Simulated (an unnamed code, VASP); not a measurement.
## MgGaF5: VASP beside the unnamed code

```
Mg Ga F
1.0
     3.32981    0.00000    0.00000
     0.00000    3.32981    0.00000
     0.00000    0.00000    5.92025
Mg Ga F
1 1 5
Direct
  0.50000 0.50000 0.00000
  0.00000 0.00000 0.50000
  0.00000 0.50000 0.30623
  0.00000 0.50000 0.69377
  0.50000 0.00000 0.30623
  0.50000 0.00000 0.69377
  0.00000 0.00000 0.00000
```

Alike in both runs: task single point; functional r2SCAN; dispersion rVV10; k mesh 8 × 8 × 6; occupations fermi-dirac, width 0.03 eV; no spin polarisation.

```csv
,VASP,unnamed code
version,VASP 6.6.1,unnamed code
potentials or method,"VASP PAW PBE potentials, release 64 (Mg, Ga_d, F)","plane waves, PAW"
plane-wave cutoff (eV),520,500
valence electrons in the cell,50,58
```

VASP gave:

```
gap on the k mesh at the Fermi level (eV)                     : 4.45
pressure (GPa)                                                : 0.2
traceless stress, the component that is largest in VASP (GPa) : -0.19
rms of the force components (eV/Å)                            : 0.037
```

**Question.** Estimate the unnamed code's values.

**Answer.** gap on the k mesh at the Fermi level (eV): 4.49; pressure (GPa): 0.0; traceless stress, the component that is largest in VASP (GPa): 0.00; rms of the force components (eV/Å): 0.001.

VASP's potentials were made for PBE, not for r2SCAN. Atom by atom the forces differ by 0.038 eV/Å (rms over components). VASP's potentials hold 50 valence electrons a cell and the unnamed code's 58, so a difference there can come from the potentials and not from the codes.

Cost of the runs:

- unnamed code: 12 s of wall time on 4 threads of an Arm Neoverse V1, started by `dft run input.yaml --threads 4 --pin off --max-ram 4608MiB --backend cpu --events-out ev --progress --plain --runs-dir out`.

Each time is that of a single run on a host shared with other jobs, which can slow it. A run may also have computed things that aren't shown. The unnamed code was a development build.
